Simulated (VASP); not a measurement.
# ZnS (F-43m) in VASP: a series of runs, part 2 of 2

VASP 6.6.1. Earlier steps stand in the parts before.

## Step 3: Vibrations by perturbation theory, PBE

Input file INCAR:

```
SYSTEM = ZnS
  PREC = Accurate
  ENCUT = 500
  EDIFF = 1E-8
  ISMEAR = 0
  SIGMA = 0.01
  LREAL = .FALSE.
  LASPH = .TRUE.
  NELM = 120
  ALGO = Normal
  ISIF = 2
  LWAVE = .FALSE.
  LCHARG = .TRUE.
  GGA = PE
  NBANDS = 16
  IBRION = 8
  NSW = 1
  GGA_COMPAT = .FALSE.
```

Input file KPOINTS:

```
Automatic mesh
0
G
  10 10 10
  0 0 0
```

Input file POSCAR:

```
ZnS
1.0
    0.0000000000      2.7217981017      2.7217981017
    2.7217981017      0.0000000000      2.7217981017
    2.7217981017      2.7217981017      0.0000000000
Zn S
1 1
Direct
    0.2500000000      0.2500000000      0.2500000000
    0.0000000000      0.0000000000      0.0000000000
```

Potentials or basis: VASP PAW PBE potentials, release 64 (Zn, S).

Launch:

```bash
cat potpaw_PBE.64/Zn/POTCAR potpaw_PBE.64/S/POTCAR > POTCAR
mpirun -np 1 vasp_std > vasp.out
```

OUTCAR:

```text
SYSTEM = ZnS
   PREC = Accurate
   ENCUT = 500
   EDIFF = 1E-8
   ISMEAR = 0
   LREAL = .FALSE.
   LASPH = .TRUE.
   NELM = 120
   ISIF = 2
   GGA = PE
   IBRION = 8
   NSW = 1

 ion  position               nearest neighbor table
   1  0.250  0.250  0.250-   2 2.36   2 2.36   2 2.36   2 2.36
   2  0.000  0.000  0.000-   1 2.36   1 2.36   1 2.36   1 2.36

  LATTYP: Found a face centered cubic cell.
 ALAT       =     5.4435962034

  Lattice vectors:

 A1 = (   0.0000000000,   2.7217981017,   2.7217981017)
 A2 = (   2.7217981017,   0.0000000000,   2.7217981017)
 A3 = (   2.7217981017,   2.7217981017,   0.0000000000)

Analysis of symmetry for initial positions (statically):
=====================================================================
 Subroutine PRICEL returns:
 Original cell was already a primitive cell.

 Routine SETGRP: Setting up the symmetry group for a
 face centered cubic supercell.

 Subroutine GETGRP returns: Found 24 space group operations
 (whereof 24 operations were pure point group operations)
 out of a pool of 48 trial point group operations.

The static configuration has the point symmetry T_d .

Analysis of symmetry for dynamics (positions and initial velocities):
=====================================================================
 Subroutine PRICEL returns:
 Original cell was already a primitive cell.

 Routine SETGRP: Setting up the symmetry group for a
 face centered cubic supercell.

 Subroutine GETGRP returns: Found 24 space group operations
 (whereof 24 operations were pure point group operations)
 out of a pool of 48 trial point group operations.

The dynamic configuration has the point symmetry T_d .

 Subroutine INISYM returns: Found 24 space group operations
 (whereof 24 operations are pure point group operations),
 and found     1 'primitive' translations

----------------------------------------------------------------------------------------

                                     Primitive cell

  volume of cell :      40.3272

  direct lattice vectors                    reciprocal lattice vectors
     0.000000000  2.721798102  2.721798102    -0.183702090  0.183702090  0.183702090
     2.721798102  0.000000000  2.721798102     0.183702090 -0.183702090  0.183702090
     2.721798102  2.721798102  0.000000000     0.183702090  0.183702090 -0.183702090

  length of vectors
     3.849203789  3.849203789  3.849203789     0.318181353  0.318181353  0.318181353

  position of ions in fractional coordinates (direct lattice)
     0.250000000  0.250000000  0.250000000
     0.000000000  0.000000000  0.000000000

  ion indices of the primitive-cell ions
   primitive index   ion index
                 1           1
                 2           2
[... 125 lines left out ...]
 cond. band min:       3.9239885853   @ k =   0.0000   0.0000   0.0000
 fundamental gap:      2.0189621954
 Fermi energy:         1.9533321021

 k-point     1 :       0.0000    0.0000    0.0000
  band No.  band energies     occupation
      1     -11.0852      2.00000
      2      -4.3492      2.00000
      3      -4.3492      2.00000
      4      -4.3492      2.00000
      5      -3.8767      2.00000
      6      -3.8767      2.00000
[... 433 lines left out ...]
      3      -4.1155      2.00000
      4      -4.1058      2.00000
      5      -3.8501      2.00000
      6      -3.8229      2.00000
[... 8 lines left out ...]
     15      15.2344      0.00000
     16      17.6077      0.00000

 [... further k-points ...]

------------------------ aborting loop because EDIFF is reached ----------------------------------------

  FORCE on cell =-STRESS in cart. coord.  units (eV):
  Direction    XX          YY          ZZ          XY          YZ          ZX
  --------------------------------------------------------------------------------------
  -------------------------------------------------------------------------------------
  Total        0.0380718      0.0380718      0.0380718      0.0000000     -0.0000000      0.0000000
  in kB        1.5125746      1.5125746      1.5125746      0.0000000     -0.0000000      0.0000000
  external PRESSURE =       1.5125746 kB  Pullay stress =       0.0000000 kB

 VOLUME and BASIS-vectors are now :
 -----------------------------------------------------------------------------
  energy-cutoff  :      500.00
  volume of cell :       40.33
      direct lattice vectors                 reciprocal lattice vectors
     0.000000000  2.721798102  2.721798102    -0.183702090  0.183702090  0.183702090
     2.721798102  0.000000000  2.721798102     0.183702090 -0.183702090  0.183702090
     2.721798102  2.721798102  0.000000000     0.183702090  0.183702090 -0.183702090

 POSITION                                       TOTAL-FORCE (eV/Angst)
 -----------------------------------------------------------------------------------
      1.36090      1.36090      1.36090        -0.000000     -0.000000     -0.000000
      0.00000      0.00000      0.00000         0.000000      0.000000      0.000000
 -----------------------------------------------------------------------------------
    total drift:                               -0.000000     -0.000000     -0.000000

  FREE ENERGIE OF THE ION-ELECTRON SYSTEM (eV)
  ---------------------------------------------------
  free  energy   TOTEN  =        -6.8523516204 eV

  energy  without entropy=       -6.8523516204  energy(sigma->0) =       -6.85235162

[... ionic steps 2 to 3 ...]

--------------------------------------- Ionic step        4  -------------------------------------------

------------------------ aborting loop because EDIFF is reached ----------------------------------------

[... ionic steps 5 to 6 ...]

--------------------------------------- Ionic step        7  -------------------------------------------

 Free energy of the ion-electron system (eV)
  ---------------------------------------------------
  ---------------------------------------------------
  free energy    TOTEN  =        -0.10580126 eV

  energy without entropy =       -0.10580126

------------------------ aborting loop because EDIFF is reached ----------------------------------------

 INTERNAL STRAIN TENSOR  FOR ION    2  DIRECTION 1   (eV/Angst):
 -----------------------------------------------------------------------------
    -0.01199  0.00000  0.00000
     0.00000  0.01261  4.78523
     0.00000  4.78523  0.01261

 INTERNAL STRAIN TENSOR FOR ION    2 for displacements in x,y,z  (eV/Angst):
          X           Y           Z          XY          YZ          ZX
  --------------------------------------------------------------------------------
  x     0.00000     0.00000     0.00000     0.00000     4.78523     0.00000
  y     0.00000     0.00000     0.00000     0.00000     0.00000     4.78523
  z     0.00000     0.00000     0.00000     4.78523     0.00000     0.00000

 SECOND DERIVATIVES (NOT SYMMETRIZED)
 ------------------------------------
               1X          1Y          1Z          2X          2Y          2Z
  1X    -5.306651    0.000000    0.000000    5.306651    0.000000    0.000000
  1Y     0.000000   -5.306651    0.000000    0.000000    5.306651    0.000000
  1Z     0.000000    0.000000   -5.306651    0.000000    0.000000    5.306651
  2X     5.387587    0.000000    0.000000   -5.387587    0.000000    0.000000
  2Y     0.000000    5.387587    0.000000    0.000000   -5.387587    0.000000
  2Z     0.000000    0.000000    5.387587    0.000000    0.000000   -5.387587

 Eigenvectors and eigenvalues of the dynamical matrix
 ----------------------------------------------------

   1 f  =    7.803705 THz    49.032124 2PiTHz  260.303578 cm-1    32.273516 meV
             X         Y         Z           dx          dy          dz
      1.360899  1.360899  1.360899     0.000000    0.570703    0.000000
      0.000000  0.000000  0.000000     0.000000   -0.821157    0.000000
[... 21 lines left out ...]
   6 f/i=    0.027678 THz     0.173906 2PiTHz    0.923237 cm-1     0.114467 meV
             X         Y         Z           dx          dy          dz
      1.360899  1.360899  1.360899     0.000000    0.000000    0.821157
      0.000000  0.000000  0.000000     0.000000    0.000000    0.570703

--------------------------------------------------------------------------------------------------------

 ELASTIC MODULI CONTR FROM IONIC RELAXATION (kBar)
 Direction    XX          YY          ZZ          XY          YZ          ZX
 --------------------------------------------------------------------------------
 XX          -0.0000      0.0000      0.0000      0.0000     -0.0000     -0.0000
 YY           0.0000     -0.0000      0.0000      0.0000      0.0000     -0.0000
 ZZ           0.0000      0.0000     -0.0000     -0.0000      0.0000     -0.0000
 XY           0.0000      0.0000     -0.0000   -170.0254     -0.0000     -0.0000
 YZ          -0.0000      0.0000      0.0000     -0.0000   -170.0254     -0.0000
 ZX          -0.0000     -0.0000     -0.0000     -0.0000     -0.0000   -170.0254
 --------------------------------------------------------------------------------
```

stdout:

```text
POSCAR found type information on POSCAR ZnS
 POSCAR found :  2 types and       2 ions
 scaLAPACK will be used
 LDA part: xc-table for (Slater+PW92), standard interpolation
 POSCAR, INCAR and KPOINTS ok, starting setup
 FFT: planning ... GRIDC
 FFT: planning ... GRID_SOFT
 FFT: planning ... GRID
 WAVECAR not read
 entering main loop
 Linear response reoptimize wavefunctions to high precision
 Linear response DOF=           2
 Linear response progress:
 first order change of Fermi-energy  -0.33763E-04
 force on displaced ion       1 direction 1 :  -5.307   0.000   0.000
 Linear response progress:
 first order change of Fermi-energy   0.27483E-03
 force on displaced ion       2 direction 1 :  -5.388  -0.000  -0.000
 Linear response finished
```

It took 9.1 min on 1 thread of Intel Xeon 8259CL, shared host; peak memory 0.36 GiB.

What came out:

* Highest phonon frequency at Γ, LO-TO splitting left out: 260 cm⁻¹

Phonon frequencies in cm⁻¹ (negative: imaginary):
```
              q point           frequencies
(0.000, 0.000, 0.000)  -1 -1 -1 260 260 260
```

## Step 4: Vibrations by perturbation theory, PBE

Input file INCAR:

```
SYSTEM = ZnS
  PREC = Accurate
  ENCUT = 500
  EDIFF = 1E-8
  ISMEAR = 0
  SIGMA = 0.01
  LREAL = .False.
  LASPH = .True.
  NELM = 120
  ALGO = Normal
  ISIF = 2
  LWAVE = .False.
  LCHARG = .False.
  GGA = PE
  NBANDS = 16
  IBRION = 8
  NSW = 1
  LEPSILON = .True.
  GGA_COMPAT = .False.
```

Input file KPOINTS:

```
Automatic mesh
0
Gamma
  10 10 10
  0 0 0
```

POSCAR is that of step 3.

Potentials or basis: VASP PAW PBE potentials, release 64 (Zn, S).

Launch:

```bash
cat potpaw_PBE.64/Zn/POTCAR potpaw_PBE.64/S/POTCAR > POTCAR
mpirun -np 1 vasp_std > vasp.out
```

OUTCAR:

```text
SYSTEM = ZnS
   PREC = Accurate
   ENCUT = 500
   EDIFF = 1E-8
   ISMEAR = 0
   LREAL = .False.
   LASPH = .True.
   NELM = 120
   ISIF = 2
   GGA = PE
   IBRION = 8
   NSW = 1
   LEPSILON = .True.

 ion  position               nearest neighbor table
   1  0.250  0.250  0.250-   2 2.36   2 2.36   2 2.36   2 2.36
   2  0.000  0.000  0.000-   1 2.36   1 2.36   1 2.36   1 2.36

  LATTYP: Found a face centered cubic cell.
[... 785 lines left out ...]
      0.000000  0.000000  0.000000     0.000000   -0.821157    0.000000
[... 21 lines left out ...]
   6 f/i=    0.027679 THz     0.173911 2PiTHz    0.923265 cm-1     0.114470 meV
             X         Y         Z           dx          dy          dz
      1.360899  1.360899  1.360899     0.000000    0.000000    0.821157
      0.000000  0.000000  0.000000     0.000000    0.000000    0.570703

--------------------------------------------------------------------------------------------------------

 MACROSCOPIC STATIC DIELECTRIC TENSOR IONIC CONTRIBUTION
 ------------------------------------------------------
           3.481207    -0.000000    -0.000000
          -0.000000     3.481207     0.000000
          -0.000000     0.000000     3.481207
 ------------------------------------------------------

 ELASTIC MODULI CONTR FROM IONIC RELAXATION (kBar)
 Direction    XX          YY          ZZ          XY          YZ          ZX
 --------------------------------------------------------------------------------
 XX          -0.0000      0.0000     -0.0000     -0.0000      0.0000     -0.0000
 YY           0.0000     -0.0000      0.0000     -0.0000      0.0000      0.0000
 ZZ          -0.0000      0.0000     -0.0000      0.0000      0.0000     -0.0000
 XY          -0.0000     -0.0000      0.0000   -170.0251      0.0000     -0.0000
 YZ           0.0000      0.0000      0.0000      0.0000   -170.0251      0.0000
 ZX          -0.0000      0.0000     -0.0000     -0.0000      0.0000   -170.0251
 --------------------------------------------------------------------------------

 PIEZOELECTRIC TENSOR IONIC CONTR  for field in x, y, z        (C/m^2)
          XX          YY          ZZ          XY          YZ          ZX
  --------------------------------------------------------------------------------
  x     0.00000     0.00000     0.00000     0.00000    -0.72393     0.00000
  y    -0.00000     0.00000    -0.00000    -0.00000     0.00000    -0.72393
  z    -0.00000    -0.00000     0.00000    -0.72393     0.00000    -0.00000
```

OSZICAR:

```text
N       E                     dE             d eps       ncg     rms          rms(c)
DAV:   1     0.805315170045E+02    0.80532E+02   -0.83467E+03  1504   0.127E+03
DAV:   2    -0.225532600466E+01   -0.82787E+02   -0.76692E+02  1744   0.254E+02
DAV:   3    -0.723143145552E+01   -0.49761E+01   -0.49555E+01  1840   0.591E+01
[... 173 lines left out ...]
RMM:   7    -0.105801724248E+00   -0.30765E-05   -0.11475E-07  9536   0.137E-03    0.268E-04
RMM:   8    -0.105801470293E+00    0.25396E-06   -0.26556E-09 10221   0.301E-04    0.685E-05
RMM:   9    -0.105800997696E+00    0.47260E-06   -0.96042E-09  9713   0.130E-04    0.393E-05
RMM:  10    -0.105801209201E+00   -0.21150E-06   -0.36347E-09 10340   0.343E-05    0.148E-05
RMM:  11    -0.105801263731E+00   -0.54531E-07   -0.25345E-10 10167   0.149E-05    0.594E-06
RMM:  12    -0.105801258754E+00    0.49777E-08   -0.31984E-09  9099   0.395E-06    0.692E-07
 Linear response finished
```

stdout:

```text
POSCAR found type information on POSCAR ZnS
 POSCAR found :  2 types and       2 ions
 scaLAPACK will be used
 LDA part: xc-table for (Slater+PW92), standard interpolation
 POSCAR, INCAR and KPOINTS ok, starting setup
 FFT: planning ... GRIDC
 FFT: planning ... GRID_SOFT
 FFT: planning ... GRID
 WAVECAR not read
 entering main loop
[... 23 lines left out ...]
  Direction:   3
 dielectric tensor                  component  3 :     0.743     0.877     5.948
 Linear response DOF=           2
 Linear response progress:
 first order change of Fermi-energy  -0.33763E-04
 force on displaced ion       1 direction 1 :  -5.307   0.000   0.000
 Born effective charge ion    1 direction 1 :   2.035   0.000   0.000
 Linear response progress:
 first order change of Fermi-energy   0.27483E-03
 force on displaced ion       2 direction 1 :  -5.388   0.000   0.000
 Born effective charge ion    2 direction 1 :  -2.038   0.000   0.000
 Born effective charges drift removed
 Linear response finished
```

Run time: 25 min. Hardware: 1 thread of Intel Xeon 8259CL, shared host; peak memory 0.38 GiB.

Results:

| Item | Value |
| --- | --- |
| Electronic dielectric tensor (diagonal) | 5.95 |
| Born charges (mean of the diagonal) | Zn +2.04; S -2.04 e |
| Highest phonon frequency at Γ, LO-TO splitting left out | 260 cm⁻¹ |

Phonon frequencies in cm⁻¹ (negative: imaginary):
| q point | frequencies |
| --- | --- |
| (0.000, 0.000, 0.000) | -1 -1 -1 260 260 260 |

Electronic dielectric tensor:
```
5.95 0.00 0.00
0.00 5.95 0.00
0.00 0.00 5.95
```

Born effective charge tensors (e):
atom 1, Zn
```
2.04 0.00 0.00
0.00 2.04 0.00
0.00 0.00 2.04
```
atom 2, S
```
-2.04  0.00  0.00
 0.00 -2.04  0.00
 0.00  0.00 -2.04
```
